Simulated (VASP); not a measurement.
Wanted: the native input for a VASP 6.6.1 run.

```yaml
Task: single point
Functional: PBEsol
Potentials_or_basis: VASP PAW PBE potentials, release 64 (Bi_d)
Cutoff: 520 eV
k_mesh: 12 × 12 × 12
Occupations: gaussian, width 0.15 eV
Spin: no spin polarisation
Dipole_correction: no
Further_INCAR_settings: ALGO = Fast; EDIFF = 1e-07; NBANDS = 22
```

The structure of Bi lies in POSCAR:

```
Bi
1.0
    2.2729996784      1.3123169762      4.0726200000
   -2.2729996784      1.3123169762      4.0726200000
    0.0000000000     -2.6246339523      4.0726200000
Bi
2
Direct
    0.2338900000      0.2338900000      0.2338900000
    0.7661100000      0.7661100000      0.7661100000
```

This cell differs from its parent crystal: strain +0.000 along x and y, +0.030 along z.

One way to write it, as run:

INCAR

```
SYSTEM = Bi
PREC = Accurate
ENCUT = 520
EDIFF = 1E-7
ISMEAR = 0
SIGMA = 0.15
LREAL = .False.
LASPH = .True.
NELM = 80
ALGO = Fast
ISIF = 2
LWAVE = .False.
LCHARG = .False.
GGA = PS
NBANDS = 22
```

KPOINTS

```
regular mesh
0
Gamma
  12 12 12
  0 0 0
```

Potentials or basis: VASP PAW PBE potentials, release 64 (Bi_d).

Run with:

```console
$ cat potpaw_PBE.64/Bi_d/POTCAR > POTCAR
$ mpirun -np 1 vasp_std > vasp.out
```

Results of the run:

| Property | Result |
| --- | --- |
| Pressure | -1.8 GPa |
| Largest force | 0.057 eV/Å |
| Band gap on the k mesh | zero (bands 15 and 16 overlap by 0.25 eV) |

Caveat: the cell differs from its parent crystal (strain +0.000 along x and y, +0.030 along z); the PAW data sets were made with another functional, which shifts forces and pressure a little; spin-orbit coupling is left out, which moves the levels of the heavy elements.

Wall time 2.5 min on 1 thread of Intel(R) Xeon(R) 6975P-C (Granite Rapids) (shared host), peak memory 0.36 GiB.
